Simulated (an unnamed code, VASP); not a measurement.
FeO in VASP and in the unnamed code

Contents of INCAR:

```
SYSTEM = FeO
PREC = Accurate
ENCUT = 520
EDIFF = 1E-6
ISMEAR = -1
SIGMA = 0.08
LREAL = .FALSE.
LASPH = .TRUE.
NELM = 150
ALGO = Normal
ISIF = 2
LWAVE = .FALSE.
LCHARG = .FALSE.
ISPIN = 2
MAGMOM = 3 0
LORBIT = 11
LMAXMIX = 4
GGA = PE
NBANDS = 18
```

Contents of KPOINTS:

```
Automatic mesh
0
G
  16 16 16
  0 0 0
```

File POSCAR:

```
FeO
1.0
    0.0000000000      2.1972213810      2.1972213810
    2.1972213810      0.0000000000      2.1972213810
    2.1972213810      2.1972213810      0.0000000000
Fe O
1 1
Direct
    0.0000000000      0.0000000000      0.0000000000
    0.5000000000      0.5000000000      0.5000000000
```

Input for the unnamed code:

```yaml
crystal:
  lattice:
    - [0.0, 2.197221381, 2.197221381]
    - [2.197221381, 0.0, 2.197221381]
    - [2.197221381, 2.197221381, 0.0]
  atoms:
    - { symbol: Fe, position: [0.0, 0.0, 0.0], spin: 3.0 }
    - { symbol: O, position: [0.5, 0.5, 0.5] }
magnetization:
  spin_polarized: true
kpoints:
  mp_grid: { grid: [16, 16, 16] }
scf:
  occupations: { method: fermi_dirac, width: 0.08 }
hamiltonian:
  xc: pbe
  pseudopotentials: { kind: all_electron, lapw: { basis_error: 0.001 } }
output:
  forces: true
  stress: true
  eigenvalues: true
```

Change from the starting cell: volume scaled by 1.06.

Alike in both runs: task single point; functional PBE; k mesh 16 × 16 × 16; occupations fermi-dirac, width 0.08 eV; collinear spin.

```csv
,VASP,unnamed code
version,VASP 6.6.1,unnamed code
potentials or method,"VASP PAW PBE potentials, release 64 (Fe, O), cutoff 520 eV","all-electron LAPW, scalar-relativistic"
```

```tsv
	VASP	unnamed code	unnamed code less VASP
pressure (GPa)	-9.4	-9.5	-0.01
net moment per atom (μB)	2.00	2.00	+0.001
size of the moment on the site where the two differ most (μB)	0.29	0.31	+0.019
```

Site moments also hang on the region over which each program counts them. The unnamed code ran all-electron here, and VASP with PAW potentials.
